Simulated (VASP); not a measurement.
# CrO2 (P4_2/mnm) in VASP: single point with PBE+U

Aim: the single point of CrO2 with PBE+U.

All numbers are computed with VASP 6.6.1; they aren't measurements. Logs are shortened: lines on timing, memory, paths and dates and some standing lists are left out, and cuts for length are marked.

### Step 1. The cell of the first run

It takes space group P4_2/mnm (No. 136, tetragonal). Conventional cell: a = 4.544 Å, b = 4.544 Å, c = 2.987 Å, α = 90.00°, β = 90.00°, γ = 90.00°. Within 2.6 Å of Cr (site symmetry mmm) lie 6 O at 1.95 Å. Within 2.6 Å of O (site symmetry m2m) lie 3 Cr at 1.95 Å and 1 O at 2.52 Å.

### Step 2. Single point, PBE+U, collinear spin, ferromagnetic start

Input file INCAR:

```
SYSTEM = CrO2
ALGO = Normal
EDIFF = 1E-6
ENCUT = 600
GGA = PE
GGA_COMPAT = .False.
ISIF = 2
ISMEAR = -1
ISPIN = 2
LASPH = .True.
LCHARG = .True.
LDAU = .True.
LDAUJ = 0 0
LDAUL = 2 -1
LDAUPRINT = 1
LDAUTYPE = 2
LDAUU = 6.47 0
LELF = .True.
LMAXMIX = 4
LORBIT = 11
LREAL = .False.
LVHAR = .True.
LWAVE = .False.
MAGMOM = 2 2 0 0 0 0
NBANDS = 37
NELM = 200
PREC = Accurate
SIGMA = 0.0933
```

Input file KPOINTS:

```
k-points
0
Gamma
  5 5 8
  0 0 0
```

Input file POSCAR:

```
CrO2
1.0
    4.5441734600      0.0000000000      0.0000000000
    0.0000000000      4.5441734600      0.0000000000
    0.0000000000      0.0000000000      2.9871200500
Cr O
2 4
Direct
    0.0000000000      0.0000000000      0.0000000000
    0.5000000000      0.5000000000      0.5000000000
    0.3040000000      0.3040000000      0.0000000000
    0.6960000000      0.6960000000      0.0000000000
    0.8040000000      0.1960000000      0.5000000000
    0.1960000000      0.8040000000      0.5000000000
```

Potentials or basis: VASP PAW PBE potentials, release 64 (Cr_pv, O).

Launch:

```
$ cat potpaw_PBE.64/Cr_pv/POTCAR potpaw_PBE.64/O/POTCAR > POTCAR
$ mpirun -np 1 vasp_std > vasp.out
```

OUTCAR:

```text
SYSTEM = CrO2
   EDIFF = 1E-6
   ENCUT = 600
   GGA = PE
   ISIF = 2
   ISMEAR = -1
   ISPIN = 2
   LASPH = .True.
   LORBIT = 11
   LREAL = .False.
   NELM = 200
   PREC = Accurate

 ion  position               nearest neighbor table
   1  0.000  0.000  0.000-   3 1.95   4 1.95   5 1.95   6 1.95   5 1.95   6 1.95
   2  0.500  0.500  0.500-   5 1.95   6 1.95   3 1.95   4 1.95   3 1.95   4 1.95
   3  0.304  0.304  0.000-   1 1.95   2 1.95   2 1.95
   4  0.696  0.696  0.000-   1 1.95   2 1.95   2 1.95
   5  0.804  0.196  0.500-   2 1.95   1 1.95   1 1.95
   6  0.196  0.804  0.500-   2 1.95   1 1.95   1 1.95

  LATTYP: Found a simple tetragonal cell.
 ALAT       =     4.5441734600
 C/A-ratio  =     0.6573516782

  Lattice vectors:

 A1 = (   4.5441734600,   0.0000000000,   0.0000000000)
 A2 = (   0.0000000000,   4.5441734600,   0.0000000000)
 A3 = (   0.0000000000,   0.0000000000,   2.9871200500)

Analysis of symmetry for initial positions (statically):
=====================================================================
 Subroutine PRICEL returns:
 Original cell was already a primitive cell.

 Routine SETGRP: Setting up the symmetry group for a
 simple tetragonal supercell.

 Subroutine GETGRP returns: Found 16 space group operations
 (whereof  8 operations were pure point group operations)
 out of a pool of 16 trial point group operations.

The static configuration has the point symmetry D_2h.
 The point group associated with its full space group is D_4h.

Analysis of symmetry for dynamics (positions and initial velocities):
=====================================================================
 Subroutine PRICEL returns:
 Original cell was already a primitive cell.

 Routine SETGRP: Setting up the symmetry group for a
 simple tetragonal supercell.

 Subroutine GETGRP returns: Found 16 space group operations
 (whereof  8 operations were pure point group operations)
 out of a pool of 16 trial point group operations.

The dynamic configuration has the point symmetry D_2h.
 The point group associated with its full space group is D_4h.

Analysis of structural, dynamic, and magnetic symmetry:
=====================================================================
 Subroutine PRICEL returns:
 Original cell was already a primitive cell.

 Routine SETGRP: Setting up the symmetry group for a
 simple tetragonal supercell.

 Subroutine GETGRP returns: Found 16 space group operations
 (whereof  8 operations were pure point group operations)
 out of a pool of 16 trial point group operations.

The overall configuration has the point symmetry D_2h.
 The point group associated with its full space group is D_4h.

 Subroutine INISYM returns: Found 16 space group operations
 (whereof  8 operations are pure point group operations),
 and found     1 'primitive' translations

----------------------------------------------------------------------------------------

                                     Primitive cell

  volume of cell :      61.6826

  direct lattice vectors                    reciprocal lattice vectors
     4.544173460  0.000000000  0.000000000     0.220062022  0.000000000  0.000000000
     0.000000000  4.544173460  0.000000000     0.000000000  0.220062022  0.000000000
     0.000000000  0.000000000  2.987120050     0.000000000  0.000000000  0.334770610

  length of vectors
     4.544173460  4.544173460  2.987120050     0.220062022  0.220062022  0.334770610

  position of ions in fractional coordinates (direct lattice)
     0.000000000  0.000000000  0.000000000
     0.500000000  0.500000000  0.500000000
     0.304000000  0.304000000  0.000000000
     0.696000000  0.696000000  0.000000000
     0.804000000  0.196000000  0.500000000
     0.196000000  0.804000000  0.500000000

  ion indices of the primitive-cell ions
   primitive index   ion index
                 1           1
                 2           2
                 3           3
                 4           4
                 5           5
                 6           6

----------------------------------------------------------------------------------------

 KPOINTS: k-points
[... 98 lines left out ...]
   LHFCALC =     F    Hartree Fock is set to
   AEXX    =    0.0000 exact exchange contribution
   IVDW    =     0    specifies the selected vdW correction
   LEPSILON=     F    determine dielectric tensor
   LRPA    =     F    only Hartree local field effects (RPA)
 spin polarized calculation
  energy-cutoff  :      600.00
  volume of cell :       61.68
 maximum number of plane-waves:      2076
   NGX = 19   NGY = 19   NGZ = 11

atom =   1  type =  1  l = 2

 onsite density matrix

spin component  1

  0.5391  0.0000  0.2736  0.0000 -0.0000
  0.0000  0.6163  0.0000  0.2703  0.0000
  0.2736  0.0000  0.7871  0.0000 -0.0000
  0.0000  0.2703  0.0000  0.6163  0.0000
 -0.0000  0.0000 -0.0000  0.0000  0.7891

spin component  2

  0.1649  0.0000 -0.0856  0.0000  0.0000
  0.0000  0.1391  0.0000 -0.0899  0.0000
 -0.0856  0.0000  0.0993  0.0000 -0.0000
  0.0000 -0.0899  0.0000  0.1391  0.0000
  0.0000  0.0000 -0.0000  0.0000  0.0475

 occupancies and eigenvectors

  o =  0.0404  v =  0.0000  0.0000  0.0000  0.0000  0.0000 -0.5666  0.0000 -0.8240  0.0000 -0.0000      0.0000  0.0000  0.0000  0.0000  0.0000  0.0000  0.0000  0.0000  0.0000  0.0000
  o =  0.0475  v =  0.0000  0.0000  0.0000  0.0000  0.0000 -0.0000 -0.0000 -0.0000  0.0000  1.0000      0.0000  0.0000  0.0000  0.0000  0.0000  0.0000  0.0000  0.0000  0.0000  0.0000
  o =  0.0492  v =  0.0000  0.0000  0.0000  0.0000  0.0000  0.0000 -0.7071  0.0000 -0.7071 -0.0000      0.0000  0.0000  0.0000  0.0000  0.0000  0.0000  0.0000  0.0000  0.0000  0.0000
  o =  0.2237  v =  0.0000  0.0000  0.0000  0.0000  0.0000 -0.8240  0.0000  0.5666  0.0000 -0.0000      0.0000  0.0000  0.0000  0.0000  0.0000  0.0000  0.0000  0.0000  0.0000  0.0000
  o =  0.2290  v =  0.0000  0.0000  0.0000  0.0000  0.0000  0.0000  0.7071  0.0000 -0.7071  0.0000      0.0000  0.0000  0.0000  0.0000  0.0000  0.0000  0.0000  0.0000  0.0000  0.0000
  o =  0.3460  v =  0.0000  0.7071  0.0000 -0.7071 -0.0000  0.0000  0.0000  0.0000  0.0000  0.0000      0.0000  0.0000  0.0000  0.0000  0.0000  0.0000  0.0000  0.0000  0.0000  0.0000
  o =  0.3627  v = -0.8405  0.0000  0.5419  0.0000 -0.0000  0.0000  0.0000  0.0000  0.0000  0.0000      0.0000  0.0000  0.0000  0.0000  0.0000  0.0000  0.0000  0.0000  0.0000  0.0000
  o =  0.7891  v =  0.0000 -0.0000 -0.0000  0.0000 -1.0000  0.0000  0.0000  0.0000  0.0000  0.0000      0.0000  0.0000  0.0000  0.0000  0.0000  0.0000  0.0000  0.0000  0.0000  0.0000
  o =  0.8865  v =  0.0000  0.7071  0.0000  0.7071 -0.0000  0.0000  0.0000  0.0000  0.0000  0.0000      0.0000  0.0000  0.0000  0.0000  0.0000  0.0000  0.0000  0.0000  0.0000  0.0000
  o =  0.9635  v = -0.5419  0.0000 -0.8405  0.0000  0.0000  0.0000  0.0000  0.0000  0.0000  0.0000      0.0000  0.0000  0.0000  0.0000  0.0000  0.0000  0.0000  0.0000  0.0000  0.0000

atom =   2  type =  1  l = 2

 onsite density matrix

spin component  1

  0.5391  0.0000 -0.2736  0.0000 -0.0000
  0.0000  0.6163  0.0000 -0.2703  0.0000
 -0.2736  0.0000  0.7871  0.0000 -0.0000
  0.0000 -0.2703  0.0000  0.6163  0.0000
 -0.0000  0.0000 -0.0000  0.0000  0.7891

spin component  2

  0.1649  0.0000  0.0856  0.0000 -0.0000
  0.0000  0.1391  0.0000  0.0899  0.0000
  0.0856  0.0000  0.0993  0.0000 -0.0000
  0.0000  0.0899  0.0000  0.1391  0.0000
 -0.0000  0.0000 -0.0000  0.0000  0.0475

 occupancies and eigenvectors

  o =  0.0404  v =  0.0000  0.0000  0.0000  0.0000  0.0000 -0.5666  0.0000  0.8240 -0.0000  0.0000      0.0000  0.0000  0.0000  0.0000  0.0000  0.0000  0.0000  0.0000  0.0000  0.0000
  o =  0.0475  v =  0.0000  0.0000  0.0000  0.0000  0.0000 -0.0000 -0.0000  0.0000  0.0000 -1.0000      0.0000  0.0000  0.0000  0.0000  0.0000  0.0000  0.0000  0.0000  0.0000  0.0000
  o =  0.0492  v =  0.0000  0.0000  0.0000  0.0000  0.0000 -0.0000 -0.7071  0.0000  0.7071  0.0000      0.0000  0.0000  0.0000  0.0000  0.0000  0.0000  0.0000  0.0000  0.0000  0.0000
  o =  0.2237  v =  0.0000  0.0000  0.0000  0.0000  0.0000 -0.8240 -0.0000 -0.5666 -0.0000  0.0000      0.0000  0.0000  0.0000  0.0000  0.0000  0.0000  0.0000  0.0000  0.0000  0.0000
  o =  0.2290  v =  0.0000  0.0000  0.0000  0.0000  0.0000  0.0000 -0.7071  0.0000 -0.7071 -0.0000      0.0000  0.0000  0.0000  0.0000  0.0000  0.0000  0.0000  0.0000  0.0000  0.0000
  o =  0.3460  v = -0.0000  0.7071 -0.0000  0.7071 -0.0000  0.0000  0.0000  0.0000  0.0000  0.0000      0.0000  0.0000  0.0000  0.0000  0.0000  0.0000  0.0000  0.0000  0.0000  0.0000
  o =  0.3627  v =  0.8405  0.0000  0.5419  0.0000  0.0000  0.0000  0.0000  0.0000  0.0000  0.0000      0.0000  0.0000  0.0000  0.0000  0.0000  0.0000  0.0000  0.0000  0.0000  0.0000
  o =  0.7891  v = -0.0000 -0.0000  0.0000  0.0000  1.0000  0.0000  0.0000  0.0000  0.0000  0.0000      0.0000  0.0000  0.0000  0.0000  0.0000  0.0000  0.0000  0.0000  0.0000  0.0000
  o =  0.8865  v = -0.0000  0.7071  0.0000 -0.7071  0.0000  0.0000  0.0000  0.0000  0.0000  0.0000      0.0000  0.0000  0.0000  0.0000  0.0000  0.0000  0.0000  0.0000  0.0000  0.0000
  o =  0.9635  v = -0.5419 -0.0000  0.8405  0.0000 -0.0000  0.0000  0.0000  0.0000  0.0000  0.0000      0.0000  0.0000  0.0000  0.0000  0.0000  0.0000  0.0000  0.0000  0.0000  0.0000

 number of electron      47.9999993 magnetization       4.0000306

 Free energy of the ion-electron system (eV)
  ---------------------------------------------------
  ext. energy  EPLUGINS =         0.00000000
  ---------------------------------------------------
  free energy    TOTEN  =       -40.58142009 eV

  energy without entropy =      -40.51189806  energy(sigma->0) =      -40.54665908

 E-fermi :   4.1614     XC(G=0): -11.4295

 val. band max:        4.1595239784   @ k =   0.2000   0.0000   0.2500
 cond. band min:       4.1666911079   @ k =   0.0000   0.0000   0.1250
 fundamental gap:      0.0071671295
 Fermi energy:         4.1614014282

 spin component 1

 k-point     1 :       0.0000    0.0000    0.0000
  band No.  band energies     occupation
      1     -40.1467      1.00000
      2     -40.1467      1.00000
      3     -40.0719      1.00000
      4     -40.0719      1.00000
      5     -40.0083      1.00000
      6     -39.9987      1.00000
[... 1865 lines left out ...]
     35      15.8622      0.00000
     36      16.2267      0.00000

 [... further k-points ...]

 [bands above 36 left out]

------------------------ aborting loop because EDIFF is reached ----------------------------------------

  FORCE on cell =-STRESS in cart. coord.  units (eV):
  Direction    XX          YY          ZZ          XY          YZ          ZX
  --------------------------------------------------------------------------------------
  -------------------------------------------------------------------------------------
  Total        2.1409459      2.1409459      3.4159289      0.0000000      0.0000000      0.0000000
  in kB       55.6101149     55.6101149     88.7272318      0.0000000      0.0000000      0.0000000
  external PRESSURE =      66.6491539 kB  Pullay stress =       0.0000000 kB

 VOLUME and BASIS-vectors are now :
 -----------------------------------------------------------------------------
  energy-cutoff  :      600.00
  volume of cell :       61.68
      direct lattice vectors                 reciprocal lattice vectors
     4.544173460  0.000000000  0.000000000     0.220062022  0.000000000  0.000000000
     0.000000000  4.544173460  0.000000000     0.000000000  0.220062022  0.000000000
     0.000000000  0.000000000  2.987120050     0.000000000  0.000000000  0.334770610

 POSITION                                       TOTAL-FORCE (eV/Angst)
 -----------------------------------------------------------------------------------
      0.00000      0.00000      0.00000        -0.000000      0.000000      0.000000
      2.27209      2.27209      1.49356        -0.000000      0.000000      0.000000
      1.38143      1.38143      0.00000        -0.153341     -0.153341     -0.000000
      3.16274      3.16274      0.00000         0.153341      0.153341      0.000000
      3.65352      0.89066      1.49356        -0.153341      0.153341      0.000000
      0.89066      3.65352      1.49356         0.153341     -0.153341      0.000000
 -----------------------------------------------------------------------------------
    total drift:                                0.000000      0.000000      0.000000

  FREE ENERGIE OF THE ION-ELECTRON SYSTEM (eV)
  ---------------------------------------------------
  free  energy   TOTEN  =       -40.5814200903 eV

  energy  without entropy=      -40.5118980648  energy(sigma->0) =      -40.54665908

 total charge

# of ion       s       p       d       tot
------------------------------------------
    1        0.338   6.407   3.906  10.651
    2        0.338   6.407   3.906  10.651
    3        1.569   3.440   0.000   5.008
    4        1.569   3.440   0.000   5.008
    5        1.569   3.440   0.000   5.008
    6        1.569   3.440   0.000   5.008
--------------------------------------------------
tot          6.951  26.572   7.812  41.335

 magnetization (x)

# of ion       s       p       d       tot
------------------------------------------
    1        0.031   0.039   2.752   2.822
    2        0.031   0.039   2.752   2.822
    3       -0.010  -0.363   0.000  -0.373
    4       -0.010  -0.363   0.000  -0.373
    5       -0.010  -0.363   0.000  -0.373
    6       -0.010  -0.363   0.000  -0.373
--------------------------------------------------
tot          0.024  -1.374   5.504   4.154
```

Wall time 6.6 min (1 thread of Intel Xeon 8481C, shared host); peak memory 0.27 GiB.

Results:

- Free energy: -40.5814 eV
- Pressure: 6.7 GPa
- Largest force: 0.217 eV/Å
- Band gap on the k mesh: zero (filled and empty bands overlap)
- Net moment: 4.00 μB per cell
- Site moments: Cr +2.82; O -0.37 μB
- Valence electrons inside the program's atomic spheres: Cr 10.65; O 5.01

Forces in eV/Å, atoms in the order of the input:
```
Cr   0.000  0.000  0.000
Cr   0.000  0.000  0.000
O   -0.153 -0.153  0.000
O    0.153  0.153  0.000
O   -0.153  0.153  0.000
O    0.153 -0.153  0.000
```

Eigenvalues of the final occupation matrices:
| site | spin | trace | eigenvalues |
| --- | --- | --- | --- |
| site 1 d | 1 | 3.35 | 0.35 0.36 0.79 0.89 0.96 |
| site 1 d | 2 | 0.59 | 0.04 0.05 0.05 0.22 0.23 |
| site 2 d | 1 | 3.35 | 0.35 0.36 0.79 0.89 0.96 |
| site 2 d | 2 | 0.59 | 0.04 0.05 0.05 0.22 0.23 |

Caveat: the cell stands under pressure; the run started ferromagnetic, and an antiferromagnetic order may lie lower in energy. The state reached can hang on the start; a lower one may exist.
